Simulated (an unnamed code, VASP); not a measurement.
**Ti: VASP beside the unnamed code**

File POSCAR:

```
Ti
1.0
    0.0000000000     -2.0551516167     -2.0551516167
    0.0000000000      2.0551516167     -2.0551516167
    4.1103032334      0.0000000000      0.0000000000
Ti
2
Direct
    0.5204950152      0.3845075398      0.4820150859
   -0.0204950152      0.1154924602      0.0179849141
```

INCAR.step1

```
SYSTEM = Ti
  ALGO = Normal
  EDIFF = 1E-4
  ENCUT = 520
  GGA = PE
  ISMEAR = 0
  LASPH = .True.
  LCHARG = .False.
  LREAL = .False.
  LWAVE = .True.
  NBANDS = 19
  NELM = 60
  PREC = Accurate
  SIGMA = 0.15
```

INCAR.step2

```
SYSTEM = Ti
  ALGO = Normal
  EDIFF = 1E-7
  ENCUT = 520
  ISIF = 2
  ISMEAR = 0
  ISTART = 1
  LASPH = .True.
  LCHARG = .True.
  LELF = .True.
  LMIXTAU = .True.
  LREAL = .False.
  LVHAR = .True.
  LWAVE = .False.
  METAGGA = R2SCAN
  NBANDS = 19
  NELM = 60
  PREC = Accurate
  SIGMA = 0.15
```

The input KPOINTS:

```
k-points
0
Gamma
  12 12 8
  0 0 0
```

Input for the unnamed code:

```yaml
crystal:
  lattice:
    - [0.0, -2.0551516167, -2.0551516167]
    - [0.0, 2.0551516167, -2.0551516167]
    - [4.1103032334, 0.0, 0.0]
  atoms:
    - { symbol: Ti, position: [0.5204950152, 0.3845075398, 0.4820150859] }
    - { symbol: Ti, position: [-0.0204950152, 0.1154924602, 0.0179849141] }
basis:
  ecutwfc: 500
kpoints:
  mp_grid: { grid: [12, 12, 8] }
hamiltonian:
  xc: r2scan
scf:
  occupations: { method: gaussian, width: 0.15 }
output:
  forces: true
  stress: true
  eigenvalues: true
```

Change from the starting cell: all atoms moved at random, sigma 0.25 Å a component.

Alike in both runs: task single point; functional r2SCAN; k mesh 12 × 12 × 8; occupations gaussian, width 0.15 eV; no spin polarisation.

|  | VASP | unnamed code |
| --- | --- | --- |
| version | VASP 6.6.1 | unnamed code |
| potentials or method | VASP PAW PBE potentials, release 64 (Ti_sv) | scalar-relativistic, plane waves, PAW |
| plane-wave cutoff (eV) | 520 | 500 |
| valence electrons in the cell | 24 | 24 |

```tsv
	VASP	unnamed code	unnamed code less VASP
gap on the k mesh at the Fermi level (eV)	none	none	-
pressure (GPa)	3.0	2.6	-0.45
traceless stress, the component that is largest in VASP (GPa)	10.08	9.95	-0.138
rms of the force components (eV/Å)	1.146	1.124	-0.0221
```

VASP's potentials were made for PBE, not for r2SCAN. Atom by atom the forces differ by 0.026 eV/Å (rms over components). A gap of «none» marks a metal or a gap that the smearing closes. The functional is the same, so the differences come from potentials, cutoffs and numerics.

How long it took:

- unnamed code: 20 s of wall time on 2 threads of a virtual AMD Turin (Zen 5), started by `dft run input.yaml --threads 2 --pin off --max-ram 5120MiB --backend cpu --events-out ev --progress --plain --runs-dir out`.

Each run was timed once on a shared host, so it is rough. A time includes anything else that the run computed. The unnamed code was a development build.
